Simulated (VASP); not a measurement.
# HfSi (CsCl type) (Pm-3m) in VASP: further runs

The runs below take HfSi (CsCl type) through single point, with PBE.

Everything below comes from runs of VASP 6.6.1. Logs are shortened: lines on timing, memory, paths and dates and some standing lists are left out, and cuts for length are marked.

### 1 The cell of the first run

It takes space group Pm-3m (No. 221, cubic). The conventional cell has a = 3.206 Å, b = 3.206 Å, c = 3.206 Å, α = 90.00°, β = 90.00°, γ = 90.00°. Within 3.7 Å of Hf (site symmetry m-3m) lie 8 Si at 2.78 Å and 6 Hf at 3.21 Å. Si (site symmetry m-3m) has 8 Hf at 2.78 Å and 6 Si at 3.21 Å within 3.7 Å.

### 2 Single point, PBE

INCAR reads:

```
ALGO     = Normal         # electronic algorithm
EDIFF    = 1E-6           # SCF threshold, eV
ENCUT    = 520            # plane-wave cutoff, eV
GGA      = PE             # functional
ISIF     = 2              # what is computed and relaxed
ISMEAR   = -1             # smearing method
LASPH    = T              # aspherical terms in the spheres
LCHARG   = T              # write CHGCAR
LELF     = T              # ELF
LREAL    = F              # projectors in reciprocal space
LVHAR    = T            
LWAVE    = F              # write WAVECAR
NBANDS   = 14             # bands
NELM     = 80             # most SCF steps
PREC     = Accurate       # precision mode
SIGMA    = 0.1            # smearing width, eV
```

KPOINTS reads:

```
k-points
0
Gamma
  13 13 13
```

POSCAR reads:

```
HfSi
1.0
    3.2064070065      0.0000000000      0.0000000000
    0.0000000000      3.2064070065      0.0000000000
    0.0000000000      0.0000000000      3.2064070065
Hf Si
1 1
Direct
    0.0000000000      0.0000000000      0.0000000000
    0.5000000000      0.5000000000      0.5000000000
```

Potentials or basis: VASP PAW PBE potentials, release 64 (Hf_pv, Si).

Started as:

```bash
> cat potpaw_PBE.64/Hf_pv/POTCAR potpaw_PBE.64/Si/POTCAR > POTCAR
> mpirun -np 1 vasp_std > vasp.out
```

OUTCAR:

```text
EDIFF = 1E-6
   ENCUT = 520
   GGA = PE
   ISIF = 2
   ISMEAR = -1
   LASPH = T
   LREAL = F
   NELM = 80
   PREC = Accurate

 ion  position               nearest neighbor table
   1  0.000  0.000  0.000-   2 2.78   2 2.78   2 2.78   2 2.78   2 2.78   2 2.78   2 2.78   2 2.78

   2  0.500  0.500  0.500-   1 2.78   1 2.78   1 2.78   1 2.78   1 2.78   1 2.78   1 2.78   1 2.78

  LATTYP: Found a simple cubic cell.
 ALAT       =     3.2064070065

  Lattice vectors:

 A1 = (   3.2064070065,   0.0000000000,   0.0000000000)
 A2 = (   0.0000000000,   3.2064070065,   0.0000000000)
 A3 = (   0.0000000000,   0.0000000000,   3.2064070065)

Analysis of symmetry for initial positions (statically):
=====================================================================
 Subroutine PRICEL returns:
 Original cell was already a primitive cell.

 Routine SETGRP: Setting up the symmetry group for a
 simple cubic supercell.

 Subroutine GETGRP returns: Found 48 space group operations
 (whereof 48 operations were pure point group operations)
 out of a pool of 48 trial point group operations.

The static configuration has the point symmetry O_h .

Analysis of symmetry for dynamics (positions and initial velocities):
=====================================================================
 Subroutine PRICEL returns:
 Original cell was already a primitive cell.

 Routine SETGRP: Setting up the symmetry group for a
 simple cubic supercell.

 Subroutine GETGRP returns: Found 48 space group operations
 (whereof 48 operations were pure point group operations)
 out of a pool of 48 trial point group operations.

The dynamic configuration has the point symmetry O_h .

 Subroutine INISYM returns: Found 48 space group operations
 (whereof 48 operations are pure point group operations),
 and found     1 'primitive' translations

----------------------------------------------------------------------------------------

                                     Primitive cell

  volume of cell :      32.9652

  direct lattice vectors                    reciprocal lattice vectors
     3.206407007  0.000000000  0.000000000     0.311875566  0.000000000  0.000000000
     0.000000000  3.206407007  0.000000000     0.000000000  0.311875566  0.000000000
     0.000000000  0.000000000  3.206407007     0.000000000  0.000000000  0.311875566

  length of vectors
     3.206407007  3.206407007  3.206407007     0.311875566  0.311875566  0.311875566

  position of ions in fractional coordinates (direct lattice)
     0.000000000  0.000000000  0.000000000
     0.500000000  0.500000000  0.500000000

  ion indices of the primitive-cell ions
   primitive index   ion index
                 1           1
                 2           2

----------------------------------------------------------------------------------------

 KPOINTS: k-points

Automatic generation of k-mesh.
 Grid dimensions read from file:
 generate k-points for:   13   13   13

 Generating k-lattice:

  Cartesian coordinates                     Fractional coordinates (reciprocal lattice)
     0.023990428  0.000000000  0.000000000     0.076923077  0.000000000  0.000000000
     0.000000000  0.023990428  0.000000000     0.000000000  0.076923077  0.000000000
     0.000000000  0.000000000  0.023990428     0.000000000  0.000000000  0.076923077

  Length of vectors
     0.023990428  0.023990428  0.023990428

  Shift w.r.t. Gamma in fractional coordinates (k-lattice)
     0.000000000  0.000000000  0.000000000

 Subroutine IBZKPT returns following result:
 ===========================================

 Found     84 irreducible k-points:

 Following reciprocal coordinates:
            Coordinates               Weight
  0.000000  0.000000  0.000000      1.000000
  0.076923  0.000000  0.000000      6.000000
  0.153846  0.000000  0.000000      6.000000
  0.230769  0.000000  0.000000      6.000000
  0.307692  0.000000  0.000000      6.000000
  0.384615  0.000000  0.000000      6.000000
[... 16 lines left out ...]
  0.307692  0.307692  0.000000     12.000000
  0.384615  0.307692  0.000000     24.000000
 [... further k-points ...]
   k-points           NKPTS =     84   k-points in BZ     NKDIM =     84   number of bands    NBANDS=     14
   number of dos      NEDOS =    301   number of ions     NIONS =      2
   total plane-waves  NPLWV =  13824
   dimension x,y,z NGX =    24 NGY =   24 NGZ =   24
   dimension x,y,z NGXF=    48 NGYF=   48 NGZF=   48
   ions per type =               1   1
   NGX,Y,Z   is equivalent  to a cutoff of  12.44, 12.44, 12.44 a.u.
   NGXF,Y,Z  is equivalent  to a cutoff of  24.89, 24.89, 24.89 a.u.
 SYSTEM =  unknown system
   PREC   = accura    normal or accurate (medium, high low for compatibility)
   ISTART =      0    job   : 0-new  1-cont  2-samecut
   ICHARG =      2    charge: 1-file 2-atom 10-const
   ISPIN  =      1    spin polarized calculation?
   LNONCOLLINEAR =      F non collinear calculations
   LSORBIT =      F    spin-orbit coupling
   LASPH  =      T    aspherical Exc in radial PAW
   ENCUT  =  520.0 eV  38.22 Ry    6.18 a.u.   5.96  5.96  5.96*2*pi/ulx,y,z
   NELM   =     80;   NELMIN=  2; NELMDL= -5     # of ELM steps
   EDIFF  = 0.1E-05   stopping-criterion for ELM
   LREAL  =      F    real-space projection
   EDIFFG = 0.1E-04   stopping-criterion for IOM
   NSW    =      0    number of steps for IOM
   IBRION =     -1    ionic relax: 0-MD 1-quasi-New 2-CG
   NFREE  =      0    steps in history (QN), initial steepest desc. (CG)
   ISIF   =      2    stress and relaxation
   ISYM   =      2    0-nonsym 1-usesym 2-fastsym
   POTIM  = 0.5000    time-step for ionic-motion
   TEBEG  =    0.0;   TEEND  =   0.0 temperature during run
   PSTRESS=    0.0 pullay stress
   NELECT =      14.0000    total number of electrons
   NUPDOWN=      -1.0000    fix difference up-down
   EMIN   =  10.00;   EMAX   =-10.00  energy-range for DOS
   EFERMI =   0.00;   METHOD = LEGACY
   ISMEAR =    -1;   SIGMA  =   0.10  broadening in eV -4-tet -1-fermi 0-gaus
   EFERMI_NEDOS =   21; number of points for ismear=-14 and -15
   IALGO  =     38    algorithm
   IMIX   =      4    mixing-type and parameters
     AMIX     =   0.40;   BMIX     =  1.00
     AMIX_MAG =   1.60;   BMIX_MAG =  1.00
  volume/ion in A,a.u.               =      16.48       111.23
  Fermi-wavevector in a.u.,A,eV,Ry     =   1.230549  2.325400 20.602629  1.514250
  Thomas-Fermi vector in A             =   2.365393
   LORBIT       =      0    0 simple, 1 ext, 2 COOP (PROOUT), +10 PAW based schemes
   GGA     = PE    functional components
   LHFCALC =     F    Hartree Fock is set to
   AEXX    =    0.0000 exact exchange contribution
   IVDW    =     0    specifies the selected vdW correction
   LEPSILON=     F    determine dielectric tensor
   LRPA    =     F    only Hartree local field effects (RPA)
 non-spin polarized calculation
  energy-cutoff  :      520.00
  volume of cell :       32.97
 maximum number of plane-waves:       912
 NGX is ok and might be reduce to    24
   NGX = 11   NGY = 11   NGZ = 11

 number of electron      14.0000000 magnetization

 Free energy of the ion-electron system (eV)
  ---------------------------------------------------
  ext. energy  EPLUGINS =         0.00000000
  ---------------------------------------------------
  free energy    TOTEN  =       -15.80469342 eV

  energy without entropy =      -15.73001018  energy(sigma->0) =      -15.76735180

 E-fermi :   7.8247     XC(G=0): -11.7458

 val. band max:        7.8150309874   @ k =   0.3846   0.1538   0.1538
 cond. band min:       7.8430973008   @ k =   0.3077   0.2308   0.0000
 fundamental gap:      0.0280663135
 Fermi energy:         7.8246578383

 k-point     1 :       0.0000    0.0000    0.0000
  band No.  band energies     occupation
      1     -22.3264      2.00000
      2     -22.3264      2.00000
      3     -22.3264      2.00000
      4      -3.7312      2.00000
      5       5.7433      2.00000
      6       5.7433      2.00000
      7       9.9280      0.00000
      8       9.9280      0.00000
      9       9.9280      0.00000
     10      11.7705      0.00000
     11      11.7705      0.00000
     12      11.7705      0.00000
     13      15.5605      0.00000
     14      18.4610      0.00000

 k-point     2 :       0.0769    0.0000    0.0000
  band No.  band energies     occupation
      1     -22.3528      2.00000
      2     -22.3240      2.00000
      3     -22.3240      2.00000
      4      -3.6227      2.00000
      5       5.6454      2.00000
      6       5.8035      2.00000
      7       9.6035      0.00000
      8       9.6035      0.00000
      9       9.7625      0.00000
     10      11.8061      0.00000
     11      12.1231      0.00000
     12      12.1231      0.00000
     13      15.9323      0.00000
     14      17.9426      0.00000

 k-point     3 :       0.1538    0.0000    0.0000
  band No.  band energies     occupation
      1     -22.4251      2.00000
      2     -22.3175      2.00000
      3     -22.3175      2.00000
      4      -3.3042      2.00000
      5       5.2287      2.00000
      6       5.9791      2.00000
      7       8.9865      0.00002
      8       8.9865      0.00002
      9       9.6628      0.00000
     10      11.9074      0.00000
     11      12.8387      0.00000
     12      12.8387      0.00000
     13      16.6207      0.00000
     14      16.8091      0.00000
[... 324 lines left out ...]
 k-point    23 :       0.3077    0.3077    0.0000
  band No.  band energies     occupation
      1     -22.5956      2.00000
      2     -22.5799      2.00000
      3     -22.2713      2.00000
      4      -1.0178      2.00000
      5       3.5725      2.00000
      6       4.9932      2.00000
      7       7.8002      1.12149
      8       8.3942      0.00670
      9       9.9090      0.00000
     10      12.3665      0.00000
     11      12.5003      0.00000
     12      14.9129      0.00000
     13      15.9184      0.00000
     14      17.8501      0.00000

 k-point    24 :       0.3846    0.3077    0.0000
  band No.  band energies     occupation
      1     -22.6694      2.00000
      2     -22.5752      2.00000
      3     -22.2634      2.00000
      4      -0.5942      2.00000
      5       3.1750      2.00000
      6       5.0831      2.00000
      7       7.5248      1.90506
      8       8.3959      0.00659
      9       9.8277      0.00000
     10      12.8158      0.00000
     11      13.0766      0.00000
     12      14.2319      0.00000
     13      15.2706      0.00000
     14      17.5578      0.00000

 [... further k-points ...]

------------------------ aborting loop because EDIFF is reached ----------------------------------------

  FORCE on cell =-STRESS in cart. coord.  units (eV):
  Direction    XX          YY          ZZ          XY          YZ          ZX
  --------------------------------------------------------------------------------------
  -------------------------------------------------------------------------------------
  Total        2.2357575      2.2357575      2.2357575      0.0000000      0.0000000     -0.0000000
  in kB      108.6624107    108.6624107    108.6624107      0.0000000      0.0000000     -0.0000000
  external PRESSURE =     108.6624107 kB  Pullay stress =       0.0000000 kB

 VOLUME and BASIS-vectors are now :
 -----------------------------------------------------------------------------
  energy-cutoff  :      520.00
  volume of cell :       32.97
      direct lattice vectors                 reciprocal lattice vectors
     3.206407007  0.000000000  0.000000000     0.311875566  0.000000000  0.000000000
     0.000000000  3.206407007  0.000000000     0.000000000  0.311875566  0.000000000
     0.000000000  0.000000000  3.206407007     0.000000000  0.000000000  0.311875566

 POSITION                                       TOTAL-FORCE (eV/Angst)
 -----------------------------------------------------------------------------------
      0.00000      0.00000      0.00000         0.000000      0.000000      0.000000
      1.60320      1.60320      1.60320         0.000000      0.000000      0.000000
 -----------------------------------------------------------------------------------
    total drift:                                0.000000      0.000000      0.000000

  FREE ENERGIE OF THE ION-ELECTRON SYSTEM (eV)
  ---------------------------------------------------
  free  energy   TOTEN  =       -15.8046934212 eV

  energy  without entropy=      -15.7300101843  energy(sigma->0) =      -15.76735180
```

Run time: 15 s. Hardware: 1 thread of Intel Xeon 8259CL, shared host; peak memory 0.17 GiB.

What came out:

```
Free energy            : -15.8047 eV
Pressure               : 10.9 GPa
Band gap on the k mesh : zero (bands 7 and 8 overlap by 2.61 eV)
```

Levels at points of the mesh, in eV from the Fermi level:
```csv
k point,band 3,band 4,band 5,band 6,band 7,band 8,band 9,band 10,band 11,band 12
"(0.00, 0.00, 0.00)",-30.15,-11.56,-2.08,-2.08,2.10,2.10,2.10,3.95,3.95,3.95
```

Caveat: the cell stands under pressure; spin-orbit coupling is left out, which moves the levels of the heavy elements.

### 3 Single point, PBE

INCAR reads:

```
SYSTEM = HfSi
ALGO     = Normal         ! electronic algorithm
EDIFF    = 1E-7           ! SCF threshold, eV
ENCUT    = 520            ! plane-wave cutoff, eV
GGA      = PE             ! functional
ISIF     = 2              ! what is computed and relaxed
ISMEAR   = -1             ! smearing method
LASPH    = .TRUE.         ! aspherical terms in the spheres
LCHARG   = .FALSE.        ! write CHGCAR
LREAL    = .FALSE.        ! projectors in reciprocal space
LWAVE    = .FALSE.        ! write WAVECAR
NBANDS   = 14             ! bands
NELM     = 80             ! most SCF steps
PREC     = Accurate       ! precision mode
SIGMA    = 0.1            ! smearing width, eV
```

KPOINTS reads:

```
k-points
0
G
  13 13 13
  0 0 0
```

POSCAR is that of step 2.

Potentials or basis: VASP PAW PBE potentials, release 64 (Hf_pv, Si).

Started as:

```bash
> cat potpaw_PBE.64/Hf_pv/POTCAR potpaw_PBE.64/Si/POTCAR > POTCAR
> mpirun -np 1 vasp_std > vasp.out
```

It took 16 s on 1 thread of Intel Xeon 8259CL, shared host; peak memory 0.17 GiB.

The run converged. Its results:

| Quantity | Value |
| --- | --- |
| Free energy | -15.8047 eV |
| Pressure | 10.9 GPa |
| Band gap on the k mesh | zero (bands 7 and 8 overlap by 2.61 eV) |

Levels at points of the mesh, in eV from the Fermi level:
| k point | band 4 | band 5 | band 6 | band 7 | band 8 | band 9 | band 10 | band 11 |
| --- | --- | --- | --- | --- | --- | --- | --- | --- |
| (0.00, 0.00, 0.00) | -11.56 | -2.08 | -2.08 | 2.10 | 2.10 | 2.10 | 3.95 | 3.95 |

Caveat: the cell stands under pressure; spin-orbit coupling is left out, which moves the levels of the heavy elements.
